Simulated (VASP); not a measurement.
# Ti7AlO15 (a cell with a defect) in VASP: notebook

Runs on Ti7AlO15 (a cell with a defect). Level: PBE. Tasks: single point.

Program: VASP 6.6.1. These are calculated values, not measurements. Logs are shortened: lines on timing, memory, paths and dates and some standing lists are left out, and cuts for length are marked.

## Step 1: The cell of the first run

The cell holds a defect, 23 atoms: a = 6.567 Å, b = 6.567 Å, c = 5.927 Å, α = 90.00°, β = 90.00°, γ = 90.00°.

## Step 2: Single point, PBE

Input file INCAR:

```
PREC = Accurate
ENCUT = 520
EDIFF = 1E-6
ISMEAR = -1
SIGMA = 0.01
LREAL = F
LASPH = T
NELM = 120
ALGO = Normal
ISIF = 2
LWAVE = F
LCHARG = F
GGA = PE
NBANDS = 106
NELECT = 176.0
GGA_COMPAT = F
```

Input file KPOINTS:

```
Automatic mesh
0
Gamma
  1 1 1
```

Input file POSCAR:

```
Ti7AlO15
1.0
    4.6435389800      4.6435389800      0.0000000000
   -4.6435389800      4.6435389800      0.0000000000
    0.0000000000      0.0000000000      5.9273749100
Ti Al O
7 1 15
Direct
    0.0446481433      0.5096541496     -0.0092826186
    0.5137854468      0.0562613821      0.0220140439
    0.0054010798     -0.0098505544      0.2845591135
   -0.0384252172      0.4992104062      0.4780001598
    0.4728522269     -0.0337564318      0.5243000635
   -0.0155191592      0.0068829173      0.7866133325
    0.5194533514      0.4638292808      0.7141411208
    0.4855760403      0.4799042789      0.2738872385
    0.2020963859      0.5076233972      0.2578951952
    0.7081502457      0.0000962258      0.2164835487
    0.0041541900      0.2131481764     -0.0255023624
   -0.0082613183      0.8017571820     -0.0156147299
    0.5054708602      0.3383605640      0.0140941060
    0.3092799106     -0.0126653756      0.2234661565
    0.7825372718      0.5068450962      0.2591663174
    0.2350373878      0.5208446707      0.7812628611
    0.6845424097     -0.0047802690      0.7388387609
    0.0060571279      0.2020629916      0.4760294817
    0.5039096259      0.6824868198      0.4949016516
    0.0014695225      0.7953698251      0.4893308145
    0.4989719724      0.2833117000      0.4932511670
    0.2935178401     -0.0099618794      0.7434105541
    0.8060371014      0.4996187562      0.7567056628
```

Potentials or basis: VASP PAW PBE potentials, release 64 (Ti_sv, Al, O).

Command:

```
$ cat potpaw_PBE.64/Ti_sv/POTCAR potpaw_PBE.64/Al/POTCAR potpaw_PBE.64/O/POTCAR > POTCAR
$ mpirun -np 1 vasp_gam > vasp.out
```

OUTCAR:

```text
PREC = Accurate
   ENCUT = 520
   EDIFF = 1E-6
   ISMEAR = -1
   LREAL = F
   LASPH = T
   NELM = 120
   ISIF = 2
   GGA = PE
   NELECT = 176.0

 ion  position               nearest neighbor table
   1  0.045  0.510  0.991-  16 1.76   9 1.89  12 1.95  11 1.97  23 2.09  15 2.34
   2  0.514  0.056  0.022-  10 1.76  14 1.85  13 1.85  17 2.06  22 2.24
   3  0.005  0.990  0.285-  20 1.76  18 1.80  10 1.99  14 2.03  12 2.17  11 2.35
   4  0.962  0.499  0.478-  15 1.75  23 1.94  20 1.96  18 1.97   9 2.05
   5  0.473  0.966  0.524-  22 1.76  19 1.88  17 1.89  14 2.09  21 2.10  10 2.40
   6  0.984  0.007  0.787-  11 1.76  12 1.79  17 1.99  22 2.05  20 2.25  18 2.25
   7  0.519  0.464  0.714-  21 1.77  23 1.91  19 1.94  16 1.95  13 1.96   8 2.62
   8  0.486  0.480  0.274-  13 1.80  21 1.83  19 1.87   9 1.87  15 1.96   7 2.62
   9  0.202  0.508  0.258-   8 1.87   1 1.89   4 2.05
  10  0.708  0.000  0.216-   2 1.76   3 1.99   5 2.40
  11  0.004  0.213  0.974-   6 1.76   1 1.97   3 2.35
  12  0.992  0.802  0.984-   6 1.79   1 1.95   3 2.17
  13  0.505  0.338  0.014-   8 1.80   2 1.85   7 1.96
  14  0.309  0.987  0.223-   2 1.85   3 2.03   5 2.09
  15  0.783  0.507  0.259-   4 1.75   8 1.96   1 2.34
  16  0.235  0.521  0.781-   1 1.76   7 1.95
  17  0.685  0.995  0.739-   5 1.89   6 1.99   2 2.06
  18  0.006  0.202  0.476-   3 1.80   4 1.97   6 2.25
  19  0.504  0.682  0.495-   8 1.87   5 1.88   7 1.94
  20  0.001  0.795  0.489-   3 1.76   4 1.96   6 2.25
  21  0.499  0.283  0.493-   7 1.77   8 1.83   5 2.10
  22  0.294  0.990  0.743-   5 1.76   6 2.05   2 2.24
  23  0.806  0.500  0.757-   7 1.91   4 1.94   1 2.09

  LATTYP: Found a simple tetragonal cell.
 ALAT       =     6.5669558029
 C/A-ratio  =     0.9026061828

  Lattice vectors:

 A1 = (   4.6435389800,   4.6435389800,   0.0000000000)
 A2 = (  -4.6435389800,   4.6435389800,   0.0000000000)
 A3 = (   0.0000000000,   0.0000000000,   5.9273749100)

Analysis of symmetry for initial positions (statically):
=====================================================================
 Subroutine PRICEL returns:
 Original cell was already a primitive cell.

 Routine SETGRP: Setting up the symmetry group for a
 simple tetragonal supercell.

 Subroutine GETGRP returns: Found  1 space group operations
 (whereof  1 operations were pure point group operations)
 out of a pool of 16 trial point group operations.

The static configuration has the point symmetry C_1 .

[... 132 lines left out ...]
   EDIFFG = 0.1E-04   stopping-criterion for IOM
   NSW    =      0    number of steps for IOM
   IBRION =     -1    ionic relax: 0-MD 1-quasi-New 2-CG
   NFREE  =      0    steps in history (QN), initial steepest desc. (CG)
   ISIF   =      2    stress and relaxation
   ISYM   =      2    0-nonsym 1-usesym 2-fastsym
   POTIM  = 0.5000    time-step for ionic-motion
   TEBEG  =    0.0;   TEEND  =   0.0 temperature during run
   PSTRESS=    0.0 pullay stress
   NELECT =     176.0000    total number of electrons
   NUPDOWN=      -1.0000    fix difference up-down
   EMIN   =  10.00;   EMAX   =-10.00  energy-range for DOS
   EFERMI =   0.00;   METHOD = LEGACY
   ISMEAR =    -1;   SIGMA  =   0.01  broadening in eV -4-tet -1-fermi 0-gaus
   EFERMI_NEDOS =   21; number of points for ismear=-14 and -15
   IALGO  =     38    algorithm
   IMIX   =      4    mixing-type and parameters
     AMIX     =   0.40;   BMIX     =  1.00
     AMIX_MAG =   1.60;   BMIX_MAG =  1.00
  volume/ion in A,a.u.               =      11.11        75.00
  Fermi-wavevector in a.u.,A,eV,Ry     =   1.445602  2.731792 28.432996  2.089766
  Thomas-Fermi vector in A             =   2.563766
   LORBIT       =      0    0 simple, 1 ext, 2 COOP (PROOUT), +10 PAW based schemes
   GGA     = PE    functional components
   LHFCALC =     F    Hartree Fock is set to
   AEXX    =    0.0000 exact exchange contribution
   IVDW    =     0    specifies the selected vdW correction
   LEPSILON=     F    determine dielectric tensor
   LRPA    =     F    only Hartree local field effects (RPA)
 non-spin polarized calculation
  energy-cutoff  :      520.00
  volume of cell :      255.62
 maximum number of plane-waves:      3432
 NGX is ok and might be reduce to    50
   NGX = 25   NGY = 25   NGZ = 23

 number of electron     176.0000013 magnetization

 Free energy of the ion-electron system (eV)
  ---------------------------------------------------
  ext. energy  EPLUGINS =         0.00000000
  ---------------------------------------------------
  free energy    TOTEN  =      -205.57876634 eV

  energy without entropy =     -205.57876634  energy(sigma->0) =     -205.57876634

 E-fermi :   4.4512     XC(G=0): -10.8251

 val. band max:        4.1275803832   @ k =   0.0000   0.0000   0.0000
 cond. band min:       6.7584809020   @ k =   0.0000   0.0000   0.0000
 fundamental gap:      2.6309005188
 Fermi energy:         4.4512439572

 k-point     1 :       0.0000    0.0000    0.0000
  band No.  band energies     occupation
      1     -52.5564      2.00000
      2     -52.4741      2.00000
      3     -52.4486      2.00000
      4     -52.2234      2.00000
      5     -52.1645      2.00000
      6     -52.1307      2.00000
[... 92 lines left out ...]
     99       7.5725      0.00000
    100       7.6956      0.00000
 [bands above 100 left out]

------------------------ aborting loop because EDIFF is reached ----------------------------------------

  FORCE on cell =-STRESS in cart. coord.  units (eV):
  Direction    XX          YY          ZZ          XY          YZ          ZX
  --------------------------------------------------------------------------------------
  -------------------------------------------------------------------------------------
  Total       -2.7445250     -4.9611756      2.7239592     -7.9368415     -1.1828867      0.6347081
  in kB      -17.2023267    -31.0960050     17.0734231    -49.7470929     -7.4141804      3.9782678
  external PRESSURE =     -10.4083029 kB  Pullay stress =       0.0000000 kB

 VOLUME and BASIS-vectors are now :
 -----------------------------------------------------------------------------
  energy-cutoff  :      520.00
  volume of cell :      255.62
      direct lattice vectors                 reciprocal lattice vectors
     4.643538980  4.643538980  0.000000000     0.107676495  0.107676495  0.000000000
    -4.643538980  4.643538980  0.000000000    -0.107676495  0.107676495  0.000000000
     0.000000000  0.000000000  5.927374910     0.000000000  0.000000000  0.168708748

 POSITION                                       TOTAL-FORCE (eV/Angst)
 -----------------------------------------------------------------------------------
     -2.15927      2.57392      5.87235        -0.073694     -0.084974      0.035297
      2.12453      2.64703      0.13049        -0.006303     -0.056703     -0.115447
     -4.57272      4.62288      1.68669        -0.007242      0.012454     -0.129541
      2.14701      6.78321      2.83329         0.078845      0.074373      0.086457
     -2.29108      6.68250      3.10772         0.009933      0.067450     -0.116857
      4.53951      4.60344      4.66255         0.011080     -0.007307     -0.143108
[... 15 lines left out ...]
     -3.23432      5.96024      4.40647        -0.064033     -0.052157      0.091627
      1.42287      6.06286      4.48528         0.007545      0.013576      0.034495
 -----------------------------------------------------------------------------------
    total drift:                                0.001571     -0.000369      0.000310

  FREE ENERGIE OF THE ION-ELECTRON SYSTEM (eV)
  ---------------------------------------------------
  free  energy   TOTEN  =      -205.5787663424 eV

  energy  without entropy=     -205.5787663424  energy(sigma->0) =     -205.57876634
```

OSZICAR:

```text
N       E                     dE             d eps       ncg     rms          rms(c)
DAV:   1     0.346094617094E+04    0.34609E+04   -0.95981E+04   212   0.209E+03
DAV:   2     0.584597463601E+03   -0.28763E+04   -0.27625E+04   228   0.655E+02
DAV:   3    -0.178074262203E+03   -0.76267E+03   -0.71731E+03   284   0.282E+02
[... 12 lines left out ...]
DAV:  16    -0.205578749747E+03   -0.19426E-04   -0.11729E-04   304   0.568E-02    0.200E-02
DAV:  17    -0.205578758787E+03   -0.90401E-05   -0.57165E-05   264   0.301E-02    0.811E-03
DAV:  18    -0.205578762647E+03   -0.38605E-05   -0.11419E-05   264   0.153E-02    0.498E-03
DAV:  19    -0.205578765700E+03   -0.30527E-05   -0.35428E-06   192   0.813E-03    0.260E-03
DAV:  20    -0.205578766342E+03   -0.64257E-06   -0.12693E-06   168   0.543E-03
   1 F= -.20557877E+03 E0= -.20557877E+03  d E =-.592500E-14
```

stdout:

```text
POSCAR found type information on POSCAR TiAlO
 POSCAR found :  3 types and      23 ions
 scaLAPACK will be used
 -----------------------------------------------------------------------------
|                                                                             |
|                                                                             |
|     You have a (more or less) 'large supercell' and for larger cells it     |
|     might be more efficient to use real-space projection operators.         |
|     Therefore, try LREAL= Auto in the INCAR file.                           |
|     Mind: For very accurate calculation, you might also keep the            |
|     reciprocal projection scheme (i.e. LREAL=.FALSE.).                      |
|                                                                             |
 -----------------------------------------------------------------------------

 LDA part: xc-table for (Slater+PW92), standard interpolation
 POSCAR, INCAR and KPOINTS ok, starting setup
 FFT: planning ... GRIDC
 FFT: planning ... GRID_SOFT
 FFT: planning ... GRID
 WAVECAR not read
 entering main loop
 the old and the new charge density differ
 old charge density:   177.00000 new  176.00000
    0.618E+01
```

Run time: 62 s. Hardware: 1 thread of Intel Xeon 8481C, shared host; peak memory 0.32 GiB.

What came out:

| Quantity | Value |
| --- | --- |
| Free energy | -205.5788 eV |
| Largest force | 0.145 eV/Å |

Forces on the atoms (eV/Å):
```
Ti  -0.074 -0.085  0.035
Ti  -0.006 -0.057 -0.115
Ti  -0.007  0.012 -0.130
Ti   0.079  0.074  0.086
Ti   0.010  0.067 -0.117
Ti   0.011 -0.007 -0.143
Ti  -0.030  0.032  0.069
Al   0.001  0.001 -0.007
O    0.035  0.039  0.033
O    0.061  0.027  0.077
O   -0.041  0.050  0.083
O    0.032 -0.034  0.064
O   -0.040  0.035  0.029
O   -0.017 -0.035  0.027
O   -0.076 -0.070 -0.102
O    0.027  0.040 -0.072
O    0.019  0.020  0.019
O   -0.029  0.037  0.058
O    0.011 -0.003 -0.026
O    0.040 -0.040  0.083
O    0.052 -0.065 -0.078
O   -0.064 -0.052  0.092
O    0.008  0.014  0.034
```

Caveat: the k points lie up to 1.06 Å⁻¹ apart, too coarse for converged energies, forces and pressures; the cell carries a net charge on a neutralising background, which shifts energy and pressure; the cell is charged against a uniform background, so pressure and absolute levels hang on convention.

## Step 3: Single point, PBE

Input file INCAR:

```
SYSTEM = Ti7AlO15
PREC = Accurate
ENCUT = 520
EDIFF = 1E-6
ISMEAR = -1
SIGMA = 0.01
LREAL = .FALSE.
LASPH = .TRUE.
NELM = 120
ALGO = Normal
ISIF = 2
LWAVE = .FALSE.
LCHARG = .FALSE.
GGA = PE
NELECT = 176.0
NBANDS = 106
GGA_COMPAT = .FALSE.
```

Input file KPOINTS:

```
Automatic mesh
0
G
  1 1 1
  0 0 0
```

Input file POSCAR:

```
Ti7AlO15
1.0
    4.6435389800      4.6435389800      0.0000000000
   -4.6435389800      4.6435389800      0.0000000000
    0.0000000000      0.0000000000      5.9273749100
Ti Al O
7 1 15
Direct
    0.0449060514      0.4829140037     -0.0096148803
    0.5138558135     -0.0632774919      0.0219940534
    0.0052522441      0.0029830696      0.2845583459
   -0.0380531962      0.4936001420      0.4777227766
    0.4724897345      0.0264678515      0.5242092912
   -0.0157026786     -0.0145821970      0.7866639230
    0.5198606086      0.5292799330      0.7140886251
    0.4857667847      0.5127132582      0.2740013960
    0.2023834631      0.4848438895      0.2578063685
    0.7081449115     -0.0067921256      0.2165010683
   -0.0080023017      0.1909356213     -0.0159600163
    0.0042845554      0.7795678071     -0.0249891398
    0.5057139630      0.6544968209      0.0143073454
    0.3093278653      0.0057342040      0.2236462212
    0.7827408181      0.4857466492      0.2590200592
    0.2352544050      0.4722434784      0.7811328067
    0.6844201187     -0.0027564106      0.7390516150
    0.0015101628      0.1973717684      0.4895516218
    0.4992837381      0.7095524586      0.4930735856
    0.0061530656      0.7909157252      0.4757568136
    0.5042759434      0.3103098749      0.4955701376
    0.2934422443      0.0024674069      0.7433825373
    0.8064118803      0.4933902805      0.7565342277
```

Potentials or basis: VASP PAW PBE potentials, release 64 (Ti_sv, Al, O).

Command:

```
$ cat potpaw_PBE.64/Ti_sv/POTCAR potpaw_PBE.64/Al/POTCAR potpaw_PBE.64/O/POTCAR > POTCAR
$ mpirun -np 1 vasp_gam > vasp.out
```

Wall time 67 s (1 thread of Intel Xeon 8481C, shared host); peak memory 0.32 GiB.

Results (log left out):

```
Free energy   : -205.5787 eV
Largest force : 0.144 eV/Å
```

Forces on the atoms (eV/Å):
```
Ti  -0.092 -0.071  0.050
Ti  -0.039 -0.021 -0.103
Ti   0.020 -0.008 -0.141
Ti   0.069  0.074  0.081
Ti   0.071  0.024 -0.121
Ti  -0.007  0.008 -0.144
Ti   0.044 -0.034  0.097
Al   0.005  0.004 -0.018
O    0.037  0.035  0.037
O    0.025  0.053  0.068
O   -0.035  0.027  0.063
O    0.048 -0.042  0.076
O    0.027 -0.035  0.018
O   -0.033 -0.014  0.021
O   -0.068 -0.077 -0.091
O    0.045  0.033 -0.083
O    0.019  0.020  0.011
O   -0.056  0.055  0.093
O   -0.073  0.056 -0.087
O    0.046 -0.043  0.069
O   -0.010  0.011 -0.030
O   -0.056 -0.067  0.099
O    0.012  0.012  0.034
```

Levels at points of the mesh, in eV from the Fermi level:
```csv
k point,band 85,band 86,band 87,band 88,band 89,band 90,band 91,band 92
"(0.00, 0.00, 0.00)",-1.03,-0.99,-0.80,-0.32,2.31,2.38,2.50,2.57
```

Caveat: the k points lie up to 1.06 Å⁻¹ apart, too coarse for converged energies, forces and pressures; the cell carries a net charge on a neutralising background, which shifts energy and pressure; the cell is charged against a uniform background, so pressure and absolute levels hang on convention.
